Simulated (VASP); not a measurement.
Write the native input for VASP 6.6.1 that does the following.

* Task: electric field gradients
* Functional: LDA
* Potentials or basis: VASP PAW LDA potentials, release 64 (Tl_d)
* Cutoff: 400 eV
* k mesh: 11 × 11 × 6
* Occupations: fermi-dirac, width 0.05 eV
* Spin: no spin polarisation
* Dipole correction: no
* Further INCAR settings: ALGO = Normal; EDIFF = 1e-08; NBANDS = 20

The structure of Tl lies in POSCAR:

```
Tl
1.0
    3.5251183236      0.0000000000      0.0000000000
   -1.7625591619      3.0528420196      0.0000000000
    0.0000000000      0.0000000000      5.5250000000
Tl
2
Direct
    0.3333333333      0.6666666667      0.2500000000
    0.6666666667      0.3333333333      0.7500000000
```

This cell differs from its parent crystal: equal xx and yy strain of +2 %.

These files were run (other wordings do the same):

INCAR

```
ALGO = Normal
EDIFF = 1E-8
ENCUT = 400
GGA = CA
GGA_COMPAT = F
ISIF = 2
ISMEAR = -1
LASPH = T
LCHARG = F
LEFG = T
LREAL = F
LWAVE = F
NBANDS = 20
NELM = 120
PREC = Accurate
SIGMA = 0.05
```

KPOINTS

```
k-points
0
Gamma
  11 11 6
```

Potentials or basis: VASP PAW LDA potentials, release 64 (Tl_d).

Launch:

```bash
$ cat potpaw_LDA.64/Tl_d/POTCAR > POTCAR
$ mpirun -np 1 vasp_std > vasp.out
```

Results of the run:

```
Pressure                                : -2.8 GPa
Band gap on the k mesh                  : zero (bands 13 and 14 overlap by 5.57 eV)
Largest electric field gradient by atom : Tl -42.5 V/Å²
```

Caveat: the cell differs from its parent crystal (equal xx and yy strain of +2 %); without QUAD_EFG the Cq values of the log hold for a quadrupole moment of 1 mb, not for the nuclei; spin-orbit coupling is left out, which moves the levels of the heavy elements.

Run time: 21 s on 1 thread of Intel Xeon 8481C, with other jobs on the host, peak memory 0.16 GiB.
